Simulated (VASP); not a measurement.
# NaH (Fm-3m) in VASP: further runs

Runs on NaH. Level: revPBE+D4. Tasks: single point, relaxation of cell and atoms.

Everything below comes from runs of VASP 6.6.1. Logs are shortened: lines on timing, memory, paths and dates and some standing lists are left out, and cuts for length are marked.

## Step 1: The cell of the first run

The structure is cubic, space group Fm-3m (No. 225). Conventional cell: a = 5.317 Å, b = 5.317 Å, c = 5.317 Å, α = 90.00°, β = 90.00°, γ = 90.00°. Within 3.5 Å of Na (site symmetry m-3m) lie 6 H at 2.66 Å. Within 3.5 Å of H (site symmetry m-3m) lie 6 Na at 2.66 Å.

## Step 2: Single point, revPBE+D4

INCAR

```
PREC = Accurate ; ENCUT = 500
EDIFF = 1E-6 ; ISMEAR = 0
SIGMA = 0.01 ; LREAL = False
LASPH = True ; NELM = 120
ALGO = Normal ; ISIF = 2
LWAVE = False ; LCHARG = False
GGA = RE ; IVDW = 13
NBANDS = 11 ; GGA_COMPAT = False
```

KPOINTS

```
regular mesh
0
Gamma
  7 7 7
```

POSCAR

```
NaH
1.0
    0.0000000000      2.6586293425      2.6586293425
    2.6586293425      0.0000000000      2.6586293425
    2.6586293425      2.6586293425      0.0000000000
Na H
1 1
Direct
    0.0000000000      0.0000000000      0.0000000000
    0.5000000000      0.5000000000      0.5000000000
```

Potentials or basis: VASP PAW PBE potentials, release 64 (Na_pv, H).

Launch:

```sh
$ cat potpaw_PBE.64/Na_pv/POTCAR potpaw_PBE.64/H/POTCAR > POTCAR
$ mpirun -np 1 vasp_std > vasp.out
```

OUTCAR:

```text
PREC = Accurate
   ENCUT = 500
   EDIFF = 1E-6
   ISMEAR = 0
   LREAL = False
   LASPH = True
   NELM = 120
   ISIF = 2
   GGA = RE
   IVDW = 13

 ion  position               nearest neighbor table
   1  0.000  0.000  0.000-
   2  0.500  0.500  0.500-

  LATTYP: Found a face centered cubic cell.
 ALAT       =     5.3172586850

  Lattice vectors:

 A1 = (   0.0000000000,   2.6586293425,   2.6586293425)
 A2 = (   2.6586293425,   0.0000000000,   2.6586293425)
 A3 = (   2.6586293425,   2.6586293425,   0.0000000000)

Analysis of symmetry for initial positions (statically):
=====================================================================
 Subroutine PRICEL returns:
 Original cell was already a primitive cell.

 Routine SETGRP: Setting up the symmetry group for a
 face centered cubic supercell.

 Subroutine GETGRP returns: Found 48 space group operations
 (whereof 48 operations were pure point group operations)
 out of a pool of 48 trial point group operations.

The static configuration has the point symmetry O_h .

Analysis of symmetry for dynamics (positions and initial velocities):
=====================================================================
 Subroutine PRICEL returns:
 Original cell was already a primitive cell.

 Routine SETGRP: Setting up the symmetry group for a
 face centered cubic supercell.

 Subroutine GETGRP returns: Found 48 space group operations
 (whereof 48 operations were pure point group operations)
 out of a pool of 48 trial point group operations.

The dynamic configuration has the point symmetry O_h .

 Subroutine INISYM returns: Found 48 space group operations
 (whereof 48 operations are pure point group operations),
 and found     1 'primitive' translations

----------------------------------------------------------------------------------------

                                     Primitive cell

  volume of cell :      37.5840

  direct lattice vectors                    reciprocal lattice vectors
     0.000000000  2.658629342  2.658629342    -0.188066833  0.188066833  0.188066833
     2.658629342  0.000000000  2.658629342     0.188066833 -0.188066833  0.188066833
     2.658629342  2.658629342  0.000000000     0.188066833  0.188066833 -0.188066833

  length of vectors
     3.759869673  3.759869673  3.759869673     0.325741310  0.325741310  0.325741310

  position of ions in fractional coordinates (direct lattice)
     0.000000000  0.000000000  0.000000000
     0.500000000  0.500000000  0.500000000

  ion indices of the primitive-cell ions
   primitive index   ion index
                 1           1
                 2           2

----------------------------------------------------------------------------------------

 KPOINTS: regular mesh

Automatic generation of k-mesh.
 Grid dimensions read from file:
 generate k-points for:    7    7    7

 Generating k-lattice:

  Cartesian coordinates                     Fractional coordinates (reciprocal lattice)
    -0.026866690  0.026866690  0.026866690     0.142857143  0.000000000  0.000000000
     0.026866690 -0.026866690  0.026866690     0.000000000  0.142857143  0.000000000
     0.026866690  0.026866690 -0.026866690     0.000000000  0.000000000  0.142857143

  Length of vectors
     0.046534473  0.046534473  0.046534473

  Shift w.r.t. Gamma in fractional coordinates (k-lattice)
     0.000000000  0.000000000  0.000000000

 Subroutine IBZKPT returns following result:
 ===========================================

 Found     20 irreducible k-points:

 Following reciprocal coordinates:
            Coordinates               Weight
  0.000000  0.000000  0.000000      1.000000
  0.142857  0.000000  0.000000      8.000000
  0.285714  0.000000  0.000000      8.000000
  0.428571  0.000000  0.000000      8.000000
  0.142857  0.142857  0.000000      6.000000
  0.285714  0.142857  0.000000     24.000000
[... 12 lines left out ...]
 -0.428571  0.428571  0.142857     24.000000
 -0.285714  0.428571  0.142857     24.000000
   k-points           NKPTS =     20   k-points in BZ     NKDIM =     20   number of bands    NBANDS=     11
   number of dos      NEDOS =    301   number of ions     NIONS =      2
   total plane-waves  NPLWV =  21952
   dimension x,y,z NGX =    28 NGY =   28 NGZ =   28
   dimension x,y,z NGXF=    56 NGYF=   56 NGZF=   56
   ions per type =               1   1
   NGX,Y,Z   is equivalent  to a cutoff of  12.38, 12.38, 12.38 a.u.
   NGXF,Y,Z  is equivalent  to a cutoff of  24.76, 24.76, 24.76 a.u.
 SYSTEM =  unknown system
   PREC   = accura    normal or accurate (medium, high low for compatibility)
   ISTART =      0    job   : 0-new  1-cont  2-samecut
   ICHARG =      2    charge: 1-file 2-atom 10-const
   ISPIN  =      1    spin polarized calculation?
   LNONCOLLINEAR =      F non collinear calculations
   LSORBIT =      F    spin-orbit coupling
   LASPH  =      T    aspherical Exc in radial PAW
   ENCUT  =  500.0 eV  36.75 Ry    6.06 a.u.   6.86  6.86  6.86*2*pi/ulx,y,z
   NELM   =    120;   NELMIN=  2; NELMDL= -5     # of ELM steps
   EDIFF  = 0.1E-05   stopping-criterion for ELM
   LREAL  =      F    real-space projection
   EDIFFG = 0.1E-04   stopping-criterion for IOM
   NSW    =      0    number of steps for IOM
   IBRION =     -1    ionic relax: 0-MD 1-quasi-New 2-CG
   NFREE  =      0    steps in history (QN), initial steepest desc. (CG)
   ISIF   =      2    stress and relaxation
   ISYM   =      2    0-nonsym 1-usesym 2-fastsym
   POTIM  = 0.5000    time-step for ionic-motion
   TEBEG  =    0.0;   TEEND  =   0.0 temperature during run
   PSTRESS=    0.0 pullay stress
   NELECT =       8.0000    total number of electrons
   NUPDOWN=      -1.0000    fix difference up-down
   EMIN   =  10.00;   EMAX   =-10.00  energy-range for DOS
   EFERMI =   0.00;   METHOD = LEGACY
   ISMEAR =     0;   SIGMA  =   0.01  broadening in eV -4-tet -1-fermi 0-gaus
   EFERMI_NEDOS =   21; number of points for ismear=-14 and -15
   IALGO  =     38    algorithm
   IMIX   =      4    mixing-type and parameters
     AMIX     =   0.40;   BMIX     =  1.00
     AMIX_MAG =   1.60;   BMIX_MAG =  1.00
  volume/ion in A,a.u.               =      18.79       126.81
  Fermi-wavevector in a.u.,A,eV,Ry     =   0.977471  1.847152 12.999670  0.955449
  Thomas-Fermi vector in A             =   2.108171
   LORBIT       =      0    0 simple, 1 ext, 2 COOP (PROOUT), +10 PAW based schemes
   GGA     = RE    functional components
   LHFCALC =     F    Hartree Fock is set to
   AEXX    =    0.0000 exact exchange contribution
   IVDW    =    13    specifies the selected vdW correction
   LEPSILON=     F    determine dielectric tensor
   LRPA    =     F    only Hartree local field effects (RPA)
 non-spin polarized calculation
 Gauss-broadening in eV      SIGMA  =   0.01
  energy-cutoff  :      500.00
  volume of cell :       37.58
 maximum number of plane-waves:       966
   NGX = 13   NGY = 13   NGZ = 13

 number of electron       7.9999993 magnetization

 Free energy of the ion-electron system (eV)
  ---------------------------------------------------
  ext. energy  EPLUGINS =         0.00000000
  ---------------------------------------------------
  free energy    TOTEN  =        -4.89514134 eV

  energy without entropy =       -4.89514134  energy(sigma->0) =       -4.89514134

 E-fermi :  -1.7093     XC(G=0):  -6.6280

 val. band max:       -1.8556022362   @ k =  -0.2857   0.4286   0.1429
 cond. band min:       1.9975018587   @ k =   0.4286   0.0000   0.0000
 fundamental gap:      3.8531040950
 Fermi energy:        -1.7093147268

 k-point     1 :       0.0000    0.0000    0.0000
  band No.  band energies     occupation
      1     -24.4680      2.00000
      2     -24.4680      2.00000
      3     -24.4680      2.00000
      4      -4.5811      2.00000
      5       6.4585      0.00000
      6      11.9959      0.00000
      7      11.9959      0.00000
      8      11.9959      0.00000
      9      12.1710      0.00000
     10      12.1710      0.00000
     11      12.1710      0.00000

 k-point     2 :       0.1429    0.0000    0.0000
  band No.  band energies     occupation
      1     -24.4740      2.00000
      2     -24.4688      2.00000
      3     -24.4688      2.00000
      4      -4.3085      2.00000
      5       5.7116      0.00000
      6       9.2756      0.00000
      7      10.9649      0.00000
      8      10.9649      0.00000
      9      13.4209      0.00000
     10      13.5143      0.00000
     11      13.5143      0.00000

 k-point     3 :       0.2857    0.0000    0.0000
  band No.  band energies     occupation
      1     -24.4876      2.00000
      2     -24.4706      2.00000
      3     -24.4706      2.00000
      4      -3.5536      2.00000
      5       3.7683      0.00000
      6       7.8577      0.00000
      7      10.3191      0.00000
      8      10.3191      0.00000
      9      12.9287      0.00000
     10      12.9287      0.00000
     11      14.2369      0.00000

 k-point     4 :       0.4286    0.0000    0.0000
  band No.  band energies     occupation
      1     -24.4984      2.00000
      2     -24.4720      2.00000
      3     -24.4720      2.00000
      4      -2.6508      2.00000
      5       1.9975      0.00000
      6       7.3762      0.00000
      7      10.0636      0.00000
      8      10.0636      0.00000
      9      12.1147      0.00000
     10      12.1147      0.00000
     11      14.0898      0.00000
[... 183 lines left out ...]
 k-point    18 :      -0.4286    0.2857    0.1429
  band No.  band energies     occupation
      1     -24.4935      2.00000
      2     -24.4816      2.00000
      3     -24.4753      2.00000
      4      -2.2287      2.00000
      5       2.7286      0.00000
      6       4.8933      0.00000
      7       7.3094      0.00000
      8      10.9381      0.00000
      9      12.3286      0.00000
     10      14.2078      0.00000
     11      16.1082      0.00000

 k-point    19 :      -0.4286    0.4286    0.1429
  band No.  band energies     occupation
      1     -24.4935      2.00000
      2     -24.4822      2.00000
      3     -24.4788      2.00000
      4      -2.0068      2.00000
      5       2.9693      0.00000
      6       5.0875      0.00000
      7       6.0268      0.00000
      8      10.2874      0.00000
      9      10.7620      0.00000
     10      15.2906      0.00000
     11      17.7551      0.00000

 k-point    20 :      -0.2857    0.4286    0.1429
  band No.  band energies     occupation
      1     -24.4895      2.00000
      2     -24.4879      2.00000
      3     -24.4782      2.00000
      4      -1.8556      2.00000
      5       3.4948      0.00000
      6       3.6283      0.00000
      7       6.0567      0.00000
      8      10.8017      0.00000
      9      13.1452      0.00000
     10      14.8612      0.00000
     11      15.0855      0.00000

------------------------ aborting loop because EDIFF is reached ----------------------------------------

  DFT-D4 for vdW energy calculation

  Edisp (eV):   -0.34602

  FORCE on cell =-STRESS in cart. coord.  units (eV):
  Direction    XX          YY          ZZ          XY          YZ          ZX
  --------------------------------------------------------------------------------------
  -------------------------------------------------------------------------------------
  Total      -0.47845    -0.47845    -0.47845     0.00000     0.00000    -0.00000
  in kB     -20.39597   -20.39597   -20.39597     0.00000     0.00000    -0.00000
  external pressure =      -20.40 kB  Pullay stress =        0.00 kB

 VOLUME and BASIS-vectors are now :
 -----------------------------------------------------------------------------
  energy-cutoff  :      500.00
  volume of cell :       37.58
      direct lattice vectors                 reciprocal lattice vectors
     0.000000000  2.658629342  2.658629342    -0.188066833  0.188066833  0.188066833
     2.658629342  0.000000000  2.658629342     0.188066833 -0.188066833  0.188066833
     2.658629342  2.658629342  0.000000000     0.188066833  0.188066833 -0.188066833

 POSITION                                       TOTAL-FORCE (eV/Angst)
 -----------------------------------------------------------------------------------
      0.00000      0.00000      0.00000         0.000000      0.000000     -0.000000
      2.65863      2.65863      2.65863        -0.000000      0.000000      0.000000
 -----------------------------------------------------------------------------------
    total drift:                               -0.000000     -0.000000     -0.000000

  FREE ENERGIE OF THE ION-ELECTRON SYSTEM (eV)
  ---------------------------------------------------
  free  energy   TOTEN  =        -5.2411643333 eV

  energy  without entropy=       -5.2411643333  energy(sigma->0) =       -5.24116433
```

Run time: 8.9 s. Hardware: 1 thread of Intel Xeon Platinum 8259CL at 2.50GHz (Skylake/Cascade Lake), shared host; peak memory 0.15 GiB.

Results:

```yaml
Free_energy: -5.2412 eV
Pressure: -2.0 GPa
Band_gap_on_the_k_mesh: 3.85 eV (least direct gap 4.37 eV)
Dispersion_energy_per_atom: -0.173 eV
```

Caveat: the PAW data sets were made with another functional, which shifts forces and pressure a little; an odd mesh through Γ misses points on the zone boundary, where band edges can lie.

## Step 3: Relaxation of cell and atoms, revPBE+D4, target pressure -2 GPa, at which the enthalpy is minimised

This run uses another cell than the first one, of 14.53 Å³/atom.

INCAR

```
  PREC = Accurate
  ENCUT = 500
  EDIFF = 1E-7
  ISMEAR = 0
  SIGMA = 0.01
  LREAL = False
  LASPH = True
  NELM = 120
  ALGO = Normal
  ISIF = 3
  LWAVE = False
  LCHARG = False
  GGA = RE
  IVDW = 13
  IBRION = 2
  NSW = 80
  EDIFFG = -0.01
  PSTRESS = -20.0
  GGA_COMPAT = False
  NELMIN = 4
```

KPOINTS is that of step 2.

POSCAR

```
NaH
1.0
    0.0000000000      2.4400000000      2.4400000000
    2.4400000000      0.0000000000      2.4400000000
    2.4400000000      2.4400000000      0.0000000000
Na H
1 1
Direct
    0.0000000000      0.0000000000      0.0000000000
    0.5000000000      0.5000000000      0.5000000000
```

Potentials or basis: VASP PAW PBE potentials, release 64 (Na_pv, H).

Launch:

```sh
$ cat potpaw_PBE.64/Na_pv/POTCAR potpaw_PBE.64/H/POTCAR > POTCAR
$ mpirun -np 1 vasp_std > vasp.out
```

OUTCAR:

```text
PREC = Accurate
   ENCUT = 500
   EDIFF = 1E-7
   ISMEAR = 0
   LREAL = False
   LASPH = True
   NELM = 120
   ISIF = 3
   GGA = RE
   IVDW = 13
   IBRION = 2
   NSW = 80
   EDIFFG = -0.01
   PSTRESS = -20.0
   NELMIN = 4

 ion  position               nearest neighbor table
   1  0.000  0.000  0.000-
   2  0.500  0.500  0.500-

  LATTYP: Found a face centered cubic cell.
 ALAT       =     4.8800000000

  Lattice vectors:

 A1 = (   0.0000000000,   2.4400000000,   2.4400000000)
 A2 = (   2.4400000000,   0.0000000000,   2.4400000000)
 A3 = (   2.4400000000,   2.4400000000,   0.0000000000)

Analysis of symmetry for initial positions (statically):
=====================================================================
 Subroutine PRICEL returns:
 Original cell was already a primitive cell.

[... 172 lines left out ...]
  Edisp (eV):   -0.21529
[... 113 lines left out ...]
  energy  without entropy=       -5.1857480731  energy(sigma->0) =       -5.18574807

  enthalpy is  TOTEN    =        -5.5771960987 eV   P V=       -0.3914480257

[... ionic steps 4 to 8 ...]

--------------------------------------- Ionic step        9  -------------------------------------------

 number of electron       8.0000030 magnetization

------------------------ aborting loop because EDIFF is reached ----------------------------------------
[... 79 lines left out ...]
--------------------------------------- Ionic step       11  -------------------------------------------

 number of electron       8.0000030 magnetization

 Free energy of the ion-electron system (eV)
  ---------------------------------------------------
  ext. energy  EPLUGINS =         0.00000000
  ---------------------------------------------------
  free energy    TOTEN  =        -4.16691312 eV

  energy without entropy =       -4.16691312  energy(sigma->0) =       -4.16691312

 E-fermi :  -2.5080     XC(G=0):  -5.2170

 val. band max:       -2.6066456031   @ k =  -0.2857   0.4286   0.1429
 cond. band min:       0.2969234626   @ k =   0.4286   0.0000   0.0000
 fundamental gap:      2.9035690657
 Fermi energy:        -2.5079996516

 k-point     1 :       0.0000    0.0000    0.0000
  band No.  band energies     occupation
      1     -26.5658      2.00000
      2     -26.5658      2.00000
      3     -26.5658      2.00000
      4      -4.3070      2.00000
      5       2.5863      0.00000
      6       7.5160      0.00000
      7       7.5160      0.00000
      8       7.5160      0.00000
[... 244 lines left out ...]
  energy  without entropy=       -7.2070003887  energy(sigma->0) =       -7.20700039

  enthalpy is  TOTEN    =        -8.0081760458 eV   P V=       -0.8011756571

 reached required accuracy - stopping structural energy minimisation
```

OSZICAR:

```text
N       E                     dE             d eps       ncg     rms          rms(c)
DAV:   1     0.170406668030E+02    0.17041E+02   -0.46485E+03   320   0.959E+02
DAV:   2    -0.499914473838E+01   -0.22040E+02   -0.22040E+02   360   0.132E+02
DAV:   3    -0.542248057484E+01   -0.42334E+00   -0.42334E+00   448   0.247E+01
[... 111 lines left out ...]
DAV:   2    -0.416692496192E+01    0.97545E-05   -0.18260E-05   336   0.778E-02    0.165E-02
DAV:   3    -0.416691486828E+01    0.10094E-04   -0.97034E-06   344   0.546E-02    0.156E-03
DAV:   4    -0.416691396677E+01    0.90152E-06   -0.14751E-07   160   0.748E-03    0.628E-04
DAV:   5    -0.416691314414E+01    0.82262E-06   -0.59976E-08   160   0.481E-03    0.587E-05
DAV:   6    -0.416691312194E+01    0.22208E-07   -0.42505E-09   160   0.840E-04
  11 F= -.80081760E+01 E0= -.80081760E+01  d E =-.833355E-02
```

Run time: 63 s. Hardware: 1 thread of Intel Xeon Platinum 8259CL at 2.50GHz (Skylake/Cascade Lake), shared host; peak memory 0.15 GiB.

What came out:

| Property | Result |
| --- | --- |
| Free energy | -7.2070 eV |
| Relaxed volume | 32.09 Å³/atom |
| Relaxed cell | a = 4.494 Å, b = 4.494 Å, c = 4.494 Å, α = 60.00°, β = 60.00°, γ = 60.00° |
| Space group after relaxing (to 0.1 Å) | Fm-3m (No. 225) |
| Energy change on relaxing (the run minimises the enthalpy) | -1003.2 meV/atom |
| Ionic steps | 11 |
| Pressure after relaxing | -2.0 GPa |
| Band gap on the k mesh | 2.90 eV (least direct gap 3.25 eV) |
| Dispersion energy per atom | -1.520 eV |

Step by step:
```tsv
step	energy change (eV)	largest force (eV/Å)	pressure (GPa)	volume (Å³)
1	0.0000	0.0000	-0.53	29.05
2	0.0025	0.0000	-0.88	29.62
3	0.0148	0.0000	-1.05	31.36
4	-0.0378	0.0000	2.36	35.04
5	-0.2802	0.0000	41.49	43.24
6	-2.0053	0.0000	2.86	63.30
7	-1.8536	0.0000	-9.32	67.84
8	-1.9878	0.0000	-4.97	65.01
9	-1.9506	0.0000	13.74	62.17
10	-2.0071	0.0000	-1.82	64.13
11	-2.0065	0.0000	-2.04	64.18
```

Final structure:
```yaml
crystal:
  lattice:
    - [0.00000, 3.17780, 3.17780]
    - [3.17780, 0.00000, 3.17780]
    - [3.17780, 3.17780, 0.00000]
  atoms:
    - { symbol: Na, position: [0.00000, 0.00000, 0.00000] }
    - { symbol: H, position: [0.50000, 0.50000, 0.50000] }
```

Caveat: the cell is relaxed towards a set pressure, so the run minimises the enthalpy, not the energy; the volume moved by over 15 % at a fixed basis, so the end points are rough; the dispersion term is far too large for a dense solid, which distorts pressure and volume; the PAW data sets were made with another functional, which shifts forces and pressure a little; an odd mesh through Γ misses points on the zone boundary, where band edges can lie.
